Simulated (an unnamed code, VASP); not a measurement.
## MoS2: VASP beside the unnamed code

```
Mo S
1.0
     3.18132    0.00000    0.00000
    -1.59066    2.75510    0.00000
     0.00000    0.00000   12.69489
Mo S
2 4
Direct
  0.33333 0.66667 0.25000
  0.66667 0.33333 0.75000
  0.33333 0.66667 0.62710
  0.66667 0.33333 0.12710
  0.33333 0.66667 0.87290
  0.66667 0.33333 0.37290
```

Change from the starting cell: volume scaled by 1.04, ions relaxed.

Alike in both runs: functional PBE; k mesh 16 × 16 × 4; occupations fermi-dirac, width 0.02 eV; collinear spin.

The unnamed code relaxed the structure, and its values are those at the end. VASP's run is a single point on that final structure, the one shown.

```csv
,VASP,unnamed code
version,VASP 6.6.1,unnamed code
potentials or method,"VASP PAW PBE potentials, release 64 (Mo_sv, S)","plane-wave PAW, scalar-relativistic"
plane-wave cutoff (eV),500,420
valence electrons in the cell,52,52
```

|  | VASP | unnamed code | unnamed code less VASP |
| --- | --- | --- | --- |
| gap on the k mesh at the Fermi level (eV) | 1.05 | 1.04 | -0.013 |
| pressure (GPa) | 0.9 | 1.0 | +0.12 |
| rms of the force components (eV/Å) | 0.004 | 0.002 | -0.0018 |
| net moment per atom (μB) | 0.00 | 0.00 | 0.000 |

The unnamed code's warnings: seeded moment not kept, stress scf threshold loose.

Cost of the runs:

|  | VASP | unnamed code |
| --- | --- | --- |
| wall time | not given | 35 s |
| run on | 1 core | 1 thread |
| processor | Intel Xeon Platinum 8488C (Sapphire Rapids) | AMD EPYC 9R45 (Zen 5) |
| launch command | `mpirun -np 1 vasp_std > vasp.out` | `dft run input.yaml --threads 1 --pin off --max-ram 3072MiB --backend cpu --events-out ev --progress --plain --runs-dir out` |

Each time is that of a single run on a host shared with other jobs, which can slow it. The unnamed code's time covers its whole relaxation, of 4 steps. The unnamed code was a development build. These times show the scale of the cost.
